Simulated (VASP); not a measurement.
# InGa3As4 (Pmm2) in VASP: a series of runs

InGa3As4 is run at these levels: PBE, r2SCAN; tasks: single point.

Program: VASP 6.6.1. These are calculated values, not measurements. Logs are shortened: lines on timing, memory, paths and dates and some standing lists are left out, and cuts for length are marked.

### Step 1. The cell of the first run

It takes space group Pmm2 (No. 25, orthorhombic). The conventional cell has a = 4.177 Å, b = 8.373 Å, c = 5.917 Å, α = 90.00°, β = 90.00°, γ = 90.00°. Ga (site symmetry m) has 4 As at 2.52 to 2.54 Å within 3.3 Å. Ga (site symmetry mm2) has 4 As at 2.51 to 2.54 Å within 3.3 Å. As (site symmetry m) has 3 Ga at 2.51 to 2.53 Å and 1 In at 2.68 Å within 3.3 Å. As (site symmetry mm2) has 4 Ga at 2.54 Å within 3.3 Å. Within 3.3 Å of As (site symmetry mm2) lie 2 Ga at 2.52 Å and 2 In at 2.66 Å. In (site symmetry mm2) has 4 As at 2.66 to 2.68 Å within 3.5 Å.

### Step 2. Single point, PBE (25.87 Å³/atom)

Input file INCAR:

```
SYSTEM = InGa3As4
PREC = Accurate
ENCUT = 520
EDIFF = 1E-6
ISMEAR = -1
SIGMA = 0.02
LREAL = .False.
LASPH = .True.
NELM = 100
ALGO = Normal
ISIF = 2
LWAVE = .False.
LCHARG = .False.
GGA = PE
NBANDS = 46
```

Input file KPOINTS:

```
regular mesh
0
Gamma
  6 4 4
  0 0 0
```

Input file POSCAR:

```
InGa3As4
1.0
    4.1774390338      0.0000000000      0.0000000000
    0.0000000000      8.3725628337      0.0000000000
    0.0000000000      0.0000000000      5.9173949724
Ga As In
3 4 1
Direct
    0.0000000000      0.7580414007     -0.0002489526
    0.5000000000      0.0000000000      0.4980044470
    0.0000000000      0.2419585993     -0.0002489526
    0.5000000000      0.7623847093      0.2406404709
    0.0000000000      0.0000000000      0.7416947380
    0.5000000000      0.2376152907      0.2406404709
    0.0000000000      0.5000000000      0.7791784276
    0.5000000000      0.5000000000      0.5003393506
```

Potentials or basis: VASP PAW PBE potentials, release 64 (Ga_d, As, In_d).

On the command line:

```sh
> cat potpaw_PBE.64/Ga_d/POTCAR potpaw_PBE.64/As/POTCAR potpaw_PBE.64/In_d/POTCAR > POTCAR
> mpirun -np 1 vasp_std > vasp.out
```

OUTCAR:

```text
SYSTEM = InGa3As4
   PREC = Accurate
   ENCUT = 520
   EDIFF = 1E-6
   ISMEAR = -1
   LREAL = .False.
   LASPH = .True.
   NELM = 100
   ISIF = 2
   GGA = PE

 ion  position               nearest neighbor table
   1  0.000  0.758  1.000-   7 2.52   4 2.53   4 2.53   5 2.54
   2  0.500  0.000  0.498-   4 2.51   6 2.51   5 2.54   5 2.54
   3  0.000  0.242  1.000-   7 2.52   6 2.53   6 2.53   5 2.54
   4  0.500  0.762  0.241-   2 2.51   1 2.53   1 2.53   8 2.68
   5  0.000  0.000  0.742-   1 2.54   3 2.54   2 2.54   2 2.54
   6  0.500  0.238  0.241-   2 2.51   3 2.53   3 2.53   8 2.68
   7  0.000  0.500  0.779-   1 2.52   3 2.52   8 2.66   8 2.66
   8  0.500  0.500  0.500-   7 2.66   7 2.66   4 2.68   6 2.68

  LATTYP: Found a simple orthorhombic cell.
 ALAT       =     4.1774390338
 B/A-ratio  =     1.4165125869
 C/A-ratio  =     2.0042333990

  Lattice vectors:

 A1 = (  -4.1774390338,   0.0000000000,   0.0000000000)
 A2 = (   0.0000000000,   0.0000000000,   5.9173949724)
 A3 = (   0.0000000000,   8.3725628337,   0.0000000000)

Analysis of symmetry for initial positions (statically):
=====================================================================
 Subroutine PRICEL returns:
 Original cell was already a primitive cell.

 Routine SETGRP: Setting up the symmetry group for a
 simple orthorhombic supercell.

 Subroutine GETGRP returns: Found  4 space group operations
 (whereof  4 operations were pure point group operations)
 out of a pool of  8 trial point group operations.

The static configuration has the point symmetry C_2v.

Analysis of symmetry for dynamics (positions and initial velocities):
=====================================================================
 Subroutine PRICEL returns:
 Original cell was already a primitive cell.

 Routine SETGRP: Setting up the symmetry group for a
 simple orthorhombic supercell.

 Subroutine GETGRP returns: Found  4 space group operations
 (whereof  4 operations were pure point group operations)
 out of a pool of  8 trial point group operations.

The dynamic configuration has the point symmetry C_2v.

 Subroutine INISYM returns: Found  4 space group operations
 (whereof  4 operations are pure point group operations),
 and found     1 'primitive' translations

----------------------------------------------------------------------------------------

                                     Primitive cell

  volume of cell :     206.9660

[... 105 lines left out ...]
   NFREE  =      0    steps in history (QN), initial steepest desc. (CG)
   ISIF   =      2    stress and relaxation
   ISYM   =      2    0-nonsym 1-usesym 2-fastsym
   POTIM  = 0.5000    time-step for ionic-motion
   TEBEG  =    0.0;   TEEND  =   0.0 temperature during run
   PSTRESS=    0.0 pullay stress
   NELECT =      72.0000    total number of electrons
   NUPDOWN=      -1.0000    fix difference up-down
   EMIN   =  10.00;   EMAX   =-10.00  energy-range for DOS
   EFERMI =   0.00;   METHOD = LEGACY
   ISMEAR =    -1;   SIGMA  =   0.02  broadening in eV -4-tet -1-fermi 0-gaus
   EFERMI_NEDOS =   21; number of points for ismear=-14 and -15
   IALGO  =     38    algorithm
   IMIX   =      4    mixing-type and parameters
     AMIX     =   0.40;   BMIX     =  1.00
     AMIX_MAG =   1.60;   BMIX_MAG =  1.00
  volume/ion in A,a.u.               =      25.87       174.58
  Fermi-wavevector in a.u.,A,eV,Ry     =   1.151382  2.175796 18.036967  1.325680
  Thomas-Fermi vector in A             =   2.288040
   LORBIT       =      0    0 simple, 1 ext, 2 COOP (PROOUT), +10 PAW based schemes
   GGA     = PE    functional components
   LHFCALC =     F    Hartree Fock is set to
   AEXX    =    0.0000 exact exchange contribution
   IVDW    =     0    specifies the selected vdW correction
   LEPSILON=     F    determine dielectric tensor
   LRPA    =     F    only Hartree local field effects (RPA)
 non-spin polarized calculation
  energy-cutoff  :      520.00
  volume of cell :      206.97
 maximum number of plane-waves:      5608
 NGX is ok and might be reduce to    32
   NGX = 15   NGY = 31   NGZ = 23

 number of electron      71.9999955 magnetization

 Free energy of the ion-electron system (eV)
  ---------------------------------------------------
  ext. energy  EPLUGINS =         0.00000000
  ---------------------------------------------------
  free energy    TOTEN  =       -32.40184350 eV

  energy without entropy =      -32.40101369  energy(sigma->0) =      -32.40142859

 E-fermi :   3.4024     XC(G=0):  -9.0952

 val. band max:        3.3685285309   @ k =   0.0000   0.2500   0.0000
 cond. band min:       3.4080291709   @ k =   0.0000   0.0000   0.0000
 fundamental gap:      0.0395006400
 Fermi energy:         3.4024477320

 k-point     1 :       0.0000    0.0000    0.0000
  band No.  band energies     occupation
      1     -11.3935      2.00000
      2     -11.3746      2.00000
      3     -11.3632      2.00000
      4     -11.3306      2.00000
      5     -11.3298      2.00000
      6     -11.3251      2.00000
[... 1165 lines left out ...]
     45       9.1657      0.00000
     46       9.1855      0.00000

 [... further k-points ...]

------------------------ aborting loop because EDIFF is reached ----------------------------------------

  FORCE on cell =-STRESS in cart. coord.  units (eV):
  Direction    XX          YY          ZZ          XY          YZ          ZX
  --------------------------------------------------------------------------------------
  -------------------------------------------------------------------------------------
  Total       -1.8471139     -1.8817454     -1.8832912      0.0000000      0.0000000      0.0000000
  in kB      -14.2989833    -14.5670750    -14.5790412      0.0000000      0.0000000      0.0000000
  external PRESSURE =     -14.4816998 kB  Pullay stress =       0.0000000 kB

 VOLUME and BASIS-vectors are now :
 -----------------------------------------------------------------------------
  energy-cutoff  :      520.00
  volume of cell :      206.97
      direct lattice vectors                 reciprocal lattice vectors
     4.177439034  0.000000000  0.000000000     0.239381112  0.000000000  0.000000000
     0.000000000  8.372562834  0.000000000     0.000000000  0.119437742  0.000000000
     0.000000000  0.000000000  5.917394972     0.000000000  0.000000000  0.168993282

 POSITION                                       TOTAL-FORCE (eV/Angst)
 -----------------------------------------------------------------------------------
      0.00000      6.34675      5.91592         0.000000     -0.003143      0.001335
      2.08872      0.00000      2.94689         0.000000      0.000000     -0.023344
      0.00000      2.02581      5.91592         0.000000      0.003143      0.001335
      2.08872      6.38311      1.42396        -0.000000     -0.008174      0.015990
      0.00000      0.00000      4.38890         0.000000      0.000000      0.009377
      2.08872      1.98945      1.42396         0.000000      0.008174      0.015990
      0.00000      4.18628      4.61071         0.000000      0.000000     -0.042476
      2.08872      4.18628      2.96071         0.000000      0.000000      0.021793
 -----------------------------------------------------------------------------------
    total drift:                                0.000000      0.000000     -0.000878

  FREE ENERGIE OF THE ION-ELECTRON SYSTEM (eV)
  ---------------------------------------------------
  free  energy   TOTEN  =       -32.4018434958 eV

  energy  without entropy=      -32.4010136870  energy(sigma->0) =      -32.40142859
```

OSZICAR:

```text
N       E                     dE             d eps       ncg     rms          rms(c)
DAV:   1     0.646488384614E+03    0.64649E+03   -0.32347E+04  3480   0.204E+03
DAV:   2     0.748743972291E+02   -0.57161E+03   -0.55151E+03  3526   0.556E+02
DAV:   3    -0.263644709920E+02   -0.10124E+03   -0.98142E+02  3830   0.185E+02
DAV:   4    -0.328971638792E+02   -0.65327E+01   -0.64856E+01  4150   0.457E+01
DAV:   5    -0.330841124454E+02   -0.18695E+00   -0.18664E+00  4168   0.835E+00    0.671E+00
DAV:   6    -0.324513892269E+02    0.63272E+00   -0.12265E+00  4684   0.111E+01    0.357E+00
DAV:   7    -0.323974541352E+02    0.53935E-01   -0.60448E-01  4582   0.330E+00    0.104E+00
DAV:   8    -0.323997569810E+02   -0.23028E-02   -0.90569E-02  4108   0.279E+00    0.444E-01
DAV:   9    -0.324007671610E+02   -0.10102E-02   -0.10134E-02  4172   0.111E+00    0.278E-01
DAV:  10    -0.324016112662E+02   -0.84411E-03   -0.20956E-03  4432   0.253E-01    0.120E-01
DAV:  11    -0.324018448228E+02   -0.23356E-03   -0.44043E-04  3924   0.136E-01    0.444E-02
DAV:  12    -0.324018353998E+02    0.94229E-05   -0.42008E-05  4220   0.448E-02    0.185E-02
DAV:  13    -0.324018430236E+02   -0.76238E-05   -0.18931E-05  3508   0.202E-02    0.544E-03
DAV:  14    -0.324018434958E+02   -0.47212E-06   -0.94708E-07  2946   0.102E-02
   1 F= -.32401843E+02 E0= -.32401429E+02  d E =-.829809E-03
```

Run time: 2.9 min. Hardware: 1 thread of Intel Xeon 6975P-C (Granite Rapids), shared host; peak memory 0.48 GiB.

Results:

| Item | Value |
| --- | --- |
| Free energy | -32.4018 eV |
| Pressure | -1.4 GPa |
| Largest force | 0.042 eV/Å |
| Band gap on the k mesh | 0.04 eV (least direct gap 0.05 eV) |

Forces in eV/Å, atoms in the order of the input:
```
Ga   0.000 -0.003  0.001
Ga   0.000  0.000 -0.023
Ga   0.000  0.003  0.001
As   0.000 -0.008  0.016
As   0.000  0.000  0.009
As   0.000  0.008  0.016
As   0.000  0.000 -0.042
In   0.000  0.000  0.022
```

Levels at points of the mesh, in eV from the valence-band top:
```tsv
k point	band 34	band 35	band 36	band 37	band 38	band 39
(0.00, 0.00, 0.00)	-0.31	-0.05	-0.01	0.04	1.54	1.71
(0.50, 0.00, 0.00)	-2.22	-1.22	-0.90	1.58	1.63	1.67
(0.00, 0.50, 0.00)	-1.08	-0.38	-0.07	1.59	1.75	1.76
(0.50, 0.50, 0.00)	-2.21	-2.09	-1.88	2.33	2.70	2.71
(0.00, 0.00, 0.50)	-0.99	-0.96	-0.66	0.65	0.81	1.99
(0.50, 0.00, 0.50)	-0.99	-0.99	-0.83	0.60	0.87	3.99
(0.00, 0.50, 0.50)	-1.38	-1.36	-0.75	1.75	1.81	1.90
(0.50, 0.50, 0.50)	-1.67	-1.62	-1.62	2.56	2.62	2.67
```

Caveat: spin-orbit coupling is left out, which moves the levels of the heavy elements. A k mesh can miss the band edges.

### Step 3. Single point, PBE (26.62 Å³/atom)

This run uses another cell than the first one, of 26.62 Å³/atom.

Input file INCAR:

```
ALGO = Normal
EDIFF = 1E-7
ENCUT = 520
GGA = PE
ISIF = 2
ISMEAR = -1
LASPH = True
LCHARG = False
LREAL = False
LWAVE = False
NBANDS = 46
NELM = 80
PREC = Accurate
SIGMA = 0.02
```

Input file KPOINTS:

```
k-points
0
Gamma
  6 4 4
```

POSCAR: that of step 2 with these lines changed.

```diff
@@ -2,5 +2,5 @@
 1.0
-    4.1774390338      0.0000000000      0.0000000000
-    0.0000000000      8.3725628337      0.0000000000
-    0.0000000000      0.0000000000      5.9173949724
+    4.2176091811      0.0000000000      0.0000000000
+    0.0000000000      8.4530731845      0.0000000000
+    0.0000000000      0.0000000000      5.9742964916
 Ga As In
```

Potentials or basis: VASP PAW PBE potentials, release 64 (Ga_d, As, In_d).

On the command line:

```sh
> cat potpaw_PBE.64/Ga_d/POTCAR potpaw_PBE.64/As/POTCAR potpaw_PBE.64/In_d/POTCAR > POTCAR
> mpirun -np 1 vasp_std > vasp.out
```

OUTCAR:

```text
EDIFF = 1E-7
   ENCUT = 520
   GGA = PE
   ISIF = 2
   ISMEAR = -1
   LASPH = True
   LREAL = False
   NELM = 80
   PREC = Accurate

 ion  position               nearest neighbor table
   1  0.000  0.758  1.000-   7 2.55   4 2.55   4 2.55   5 2.56
   2  0.500  0.000  0.498-   4 2.53   6 2.53   5 2.56   5 2.56
   3  0.000  0.242  1.000-   7 2.55   6 2.55   6 2.55   5 2.56
   4  0.500  0.762  0.241-   2 2.53   1 2.55   1 2.55   8 2.71
   5  0.000  0.000  0.742-   1 2.56   3 2.56   2 2.56   2 2.56
   6  0.500  0.238  0.241-   2 2.53   3 2.55   3 2.55   8 2.71
   7  0.000  0.500  0.779-   1 2.55   3 2.55   8 2.69   8 2.69
   8  0.500  0.500  0.500-   7 2.69   7 2.69   4 2.71   6 2.71

  LATTYP: Found a simple orthorhombic cell.
 ALAT       =     4.2176091811
 B/A-ratio  =     1.4165125869
 C/A-ratio  =     2.0042333990

  Lattice vectors:

 A1 = (  -4.2176091811,   0.0000000000,   0.0000000000)
 A2 = (   0.0000000000,   0.0000000000,   5.9742964916)
 A3 = (   0.0000000000,   8.4530731845,   0.0000000000)

Analysis of symmetry for initial positions (statically):
[... 190 lines left out ...]
 Fermi energy:         3.1554217481

 k-point     1 :       0.0000    0.0000    0.0000
  band No.  band energies     occupation
      1     -11.5993      2.00000
      2     -11.5833      2.00000
      3     -11.5715      2.00000
      4     -11.5442      2.00000
      5     -11.5435      2.00000
      6     -11.5396      2.00000
[... 1165 lines left out ...]
     45       8.8682      0.00000
     46       8.9259      0.00000

 [... further k-points ...]

------------------------ aborting loop because EDIFF is reached ----------------------------------------

  FORCE on cell =-STRESS in cart. coord.  units (eV):
  Direction    XX          YY          ZZ          XY          YZ          ZX
  --------------------------------------------------------------------------------------
  -------------------------------------------------------------------------------------
  Total       -3.6623744     -3.7182248     -3.7246118      0.0000000      0.0000000      0.0000000
  in kB      -27.5489841    -27.9691000    -28.0171439      0.0000000      0.0000000      0.0000000
  external PRESSURE =     -27.8450760 kB  Pullay stress =       0.0000000 kB

 VOLUME and BASIS-vectors are now :
 -----------------------------------------------------------------------------
  energy-cutoff  :      520.00
  volume of cell :      212.99
      direct lattice vectors                 reciprocal lattice vectors
     4.217609181  0.000000000  0.000000000     0.237101153  0.000000000  0.000000000
     0.000000000  8.453073184  0.000000000     0.000000000  0.118300171  0.000000000
     0.000000000  0.000000000  5.974296492     0.000000000  0.000000000  0.167383725

 POSITION                                       TOTAL-FORCE (eV/Angst)
 -----------------------------------------------------------------------------------
      0.00000      6.40778      5.97281         0.000000     -0.006440      0.003510
      2.10880      0.00000      2.97523         0.000000      0.000000     -0.044861
      0.00000      2.04529      5.97281        -0.000000      0.006440      0.003510
      2.10880      6.44449      1.43766         0.000000     -0.010023      0.026330
      0.00000      0.00000      4.43110         0.000000      0.000000      0.018187
      2.10880      2.00858      1.43766         0.000000      0.010023      0.026330
      0.00000      4.22654      4.65504         0.000000      0.000000     -0.075969
      2.10880      4.22654      2.98918         0.000000      0.000000      0.042965
 -----------------------------------------------------------------------------------
    total drift:                                0.000000      0.000000     -0.001017

  FREE ENERGIE OF THE ION-ELECTRON SYSTEM (eV)
  ---------------------------------------------------
  free  energy   TOTEN  =       -32.3218539838 eV

  energy  without entropy=      -32.3210126958  energy(sigma->0) =      -32.32143334
```

stdout:

```text
POSCAR found type information on POSCAR GaAsIn
 POSCAR found :  3 types and       8 ions
 scaLAPACK will be used
 LDA part: xc-table for (Slater+PW92), standard interpolation
 POSCAR, INCAR and KPOINTS ok, starting setup
 FFT: planning ... GRIDC
 FFT: planning ... GRID_SOFT
 FFT: planning ... GRID
 WAVECAR not read
 entering main loop
```

Run time: 3.2 min. Hardware: 1 thread of Intel Xeon 6975P-C (Granite Rapids), shared host; peak memory 0.49 GiB.

What came out:

```yaml
Free_energy: -32.3219 eV
Pressure: -2.8 GPa
Largest_force: 0.076 eV/Å
Band_gap_on_the_k_mesh: 0.04 eV (least direct gap 0.05 eV)
```

Forces on the atoms (eV/Å):
```
Ga   0.000 -0.006  0.004
Ga   0.000  0.000 -0.045
Ga   0.000  0.006  0.004
As   0.000 -0.010  0.026
As   0.000  0.000  0.018
As   0.000  0.010  0.026
As   0.000  0.000 -0.076
In   0.000  0.000  0.043
```

Levels at points of the mesh, in eV from the valence-band top:
| k point | band 33 | band 34 | band 35 | band 36 | band 37 | band 38 | band 39 | band 40 |
| --- | --- | --- | --- | --- | --- | --- | --- | --- |
| (0.00, 0.00, 0.00) | -0.87 | -0.49 | -0.05 | -0.01 | 0.04 | 1.58 | 1.71 | 2.16 |
| (0.50, 0.00, 0.00) | -2.17 | -2.14 | -1.17 | -0.86 | 1.63 | 1.66 | 1.67 | 1.85 |
| (0.00, 0.50, 0.00) | -1.17 | -1.03 | -0.36 | -0.07 | 1.48 | 1.66 | 1.76 | 2.46 |
| (0.50, 0.50, 0.00) | -2.18 | -2.12 | -2.01 | -1.81 | 2.32 | 2.66 | 2.67 | 2.73 |
| (0.00, 0.00, 0.50) | -1.10 | -0.96 | -0.92 | -0.63 | 0.59 | 0.74 | 1.97 | 2.12 |
| (0.50, 0.00, 0.50) | -1.12 | -0.95 | -0.95 | -0.80 | 0.54 | 0.80 | 3.87 | 3.96 |
| (0.00, 0.50, 0.50) | -1.35 | -1.32 | -1.31 | -0.71 | 1.67 | 1.74 | 1.82 | 2.17 |
| (0.50, 0.50, 0.50) | -1.63 | -1.61 | -1.56 | -1.55 | 2.47 | 2.54 | 2.58 | 2.69 |

Caveat: spin-orbit coupling is left out, which moves the levels of the heavy elements.

[end of part 1 of 2]
